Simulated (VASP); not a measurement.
A run of VASP 6.6.1 is set up as follows.

INCAR

```
PREC     = Accurate       # precision mode
ENCUT    = 500            # plane-wave cutoff, eV
EDIFF    = 1E-6           # SCF threshold, eV
ISMEAR   = 0              # smearing method
SIGMA    = 0.1            # smearing width, eV
LREAL    = F              # projectors in reciprocal space
LASPH    = T              # aspherical terms in the spheres
NELM     = 120            # most SCF steps
ALGO     = Normal         # electronic algorithm
ISIF     = 2              # what is computed and relaxed
LWAVE    = F              # write WAVECAR
LCHARG   = T              # write CHGCAR
GGA      = PE             # functional
LELF     = T              # ELF
LVHAR    = T            
NBANDS   = 47             # bands
GGA_COMPAT= F
```

Contents of KPOINTS:

```
Automatic mesh
0
Gamma
  4 4 4
```

Contents of POSCAR:

```
Ti2Ru
1.0
    0.0000000000      3.7753003300      3.7753003300
    3.7753003300      0.0000000000      3.7753003300
    3.7753003300      3.7753003300      0.0000000000
Ti Ru
4 2
Direct
    0.1250000000      0.6250000000      0.1250000000
    0.1250000000      0.1250000000      0.1250000000
    0.6250000000      0.1250000000      0.1250000000
    0.1250000000      0.1250000000      0.6250000000
    0.7500000000      0.7500000000      0.7500000000
    0.5000000000      0.5000000000      0.5000000000
```

Potentials or basis: VASP PAW PBE potentials, release 64 (Ti_sv, Ru_pv).

Command:

```bash
$ cat potpaw_PBE.64/Ti_sv/POTCAR potpaw_PBE.64/Ru_pv/POTCAR > POTCAR
$ mpirun -np 1 vasp_std > vasp.out
```

(1) What does it give for the pressure?

(2) Predict the band gap on the k mesh.

Answers

(1) -16.3 GPa.

(2) zero (bands 38 and 39 overlap by 0.22 eV).

Caveat: the k points lie up to 0.36 Å⁻¹ apart.

The PBE single point behind this (6 atoms in its input) needed 70 s (wall time) on one MPI rank of Intel Xeon 8481C. The host was shared with other jobs, which can slow a run.
